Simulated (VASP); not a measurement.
# Si5Ru: single point with PBE

Si5Ru:

```
CELL_PARAMETERS angstrom
4.71124 0.00000 0.00000
-2.35562 4.08006 0.00000
0.00000 0.00000 4.72968
ATOMIC_POSITIONS crystal
Si 0.33333 0.66667 0.00000
Si 0.66667 0.33333 0.00000
Si 0.50000 0.00000 0.50000
Si 0.50000 0.50000 0.50000
Si 0.00000 0.50000 0.50000
Ru 0.00000 0.00000 0.00000
```

```yaml
Program: VASP 6.6.1
Task: single point
Functional: PBE
Potentials_or_basis: VASP PAW PBE potentials, release 64 (Si, Ru_pv)
Cutoff: 520 eV
k_mesh: 12 × 12 × 10
Occupations: gaussian, width 0.1 eV
Spin: no spin polarisation
Dipole_correction: no
Further_INCAR_settings: ALGO = Normal; EDIFF = 1e-06; NBANDS = 26
```

```yaml
Pressure: -0.1 GPa
Band_gap_on_the_k_mesh: zero (bands 17 and 18 overlap by 2.16 eV)
```

Levels at points of the mesh, in eV from the Fermi level:
```csv
k point,band 14,band 15,band 16,band 17,band 18,band 19,band 20,band 21
"(0.00, 0.00, 0.00)",-1.68,-1.68,-1.45,-1.34,-0.82,0.69,0.69,1.71
"(0.50, 0.00, 0.00)",-2.33,-1.39,-0.29,0.16,0.53,1.65,1.68,1.93
"(0.00, 0.00, 0.50)",-1.96,-0.41,-0.41,0.05,0.05,0.22,0.90,0.90
"(0.50, 0.00, 0.50)",-1.31,-0.67,-0.14,1.21,1.37,1.47,2.24,2.26
```

Wall time 120 s on 1 thread of AMD EPYC 9R45 96-Core Processor (Zen 5) (shared host), peak memory 0.33 GiB.
